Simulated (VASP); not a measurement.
ZrSi7, 8 atoms in the cell. The structure is monoclinic, space group Cm (No. 8). Conventional cell: a = 7.202 Å, b = 7.189 Å, c = 5.388 Å, α = 90.00°, β = 107.12°, γ = 90.00°. Zr (site symmetry m) has 13 Si at 2.72 to 3.14 Å within 3.6 Å. Si (site symmetry 1) has 6 Si at 2.36 to 2.89 Å and 2 Zr at 2.72 to 2.98 Å within 3.1 Å. Si (site symmetry 1) has 7 Si at 2.42 to 2.95 Å and 2 Zr at 2.90 to 3.14 Å within 3.2 Å. Si (site symmetry 1) has 6 Si at 2.42 to 2.85 Å and 2 Zr at 2.82 to 2.85 Å within 3.2 Å. Si (site symmetry m) has 12 Si at 2.46 to 3.36 Å and 1 Zr at 2.78 Å within 3.4 Å. 

| Item | Value |
| --- | --- |
| Program | VASP 6.6.1 |
| Task | single point |
| Functional | PBE |
| Potentials or basis | VASP PAW PBE potentials, release 64 (Zr_sv, Si) |
| Cutoff | 500 eV |
| k mesh | 4 × 4 × 4 |
| Occupations | gaussian, width 0.1 eV |
| Spin | no spin polarisation |
| Dipole correction | no |
| Further INCAR settings | ALGO = Normal; EDIFF = 1e-06; NBANDS = 30 |

Potentials or basis: VASP PAW PBE potentials, release 64 (Zr_sv, Si).

Launch:

```sh
$ cat potpaw_PBE.64/Zr_sv/POTCAR potpaw_PBE.64/Si/POTCAR > POTCAR
$ mpirun -np 1 vasp_std > vasp.out
```

Hardware: 1 thread of Intel Xeon 8481C, with other jobs on the host.

How long does it take, and how much memory?

Run time: 2.7 min on 1 thread of Intel Xeon 8481C, with other jobs on the host, peak memory 0.27 GiB. Counts: scf iterations 13, k points 24.
